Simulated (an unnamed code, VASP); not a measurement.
# Sc2B2Sb in VASP and in the unnamed code

```xyz
5
Lattice="4.2603 0.0000 0.0000 -2.1302 3.6895 0.0000 0.0000 0.0000 5.3204" Properties=species:S:1:pos:R:3 pbc="T T T"
Sc    2.1302    1.2298    1.5498
Sc    0.0000    2.4597    3.7706
B     2.1302    1.2298    3.9538
B     0.0000    2.4597    1.3666
Sb    0.0000    0.0000    0.0000
```

Change from the starting cell: species swapped into the Ce2SeN2 type (P-3m1, No. 164).

Alike in both runs: task relaxation of cell and atoms; functional PBE; k mesh 12 × 12 × 8; occupations gaussian, width 0.1 eV; no spin polarisation.

|  | VASP | unnamed code |
| --- | --- | --- |
| version | VASP 6.6.1 | unnamed code |
| potentials or method | VASP PAW PBE potentials, release 64 (Sc_sv, B, Sb) | scalar-relativistic, plane waves, PAW |
| plane-wave cutoff (eV) | 600 | 420 |
| valence electrons in the cell | 33 | 43 |

|  | VASP | unnamed code | unnamed code less VASP |
| --- | --- | --- | --- |
| gap on the k mesh at the Fermi level, each at its own relaxed structure (eV) | none | none | - |
| relaxed volume (Å³/atom) | 16.74 | 16.71 | -0.030 |
| relaxed length of the cell vector where the two differ most in proportion (Å) | 4.284 | 4.280 | -0.0037 |

A gap of «none» marks a metal or a gap that the smearing closes. VASP's potentials hold 33 valence electrons a cell and the unnamed code's 43, so a difference there can come from the potentials and not from the codes.

Spin-orbit coupling is off throughout.

How long it took:

- unnamed code: 88 s of wall time on 1 thread of an Arm Neoverse V2, started by `dft run input.yaml --threads 1 --pin off --max-ram 2560MiB --backend cpu --events-out ev --progress --plain --runs-dir out`.

Each run was timed once on a host shared with other jobs, which can slow it. The unnamed code's time covers its whole relaxation, of 5 steps. The unnamed code was a development build.
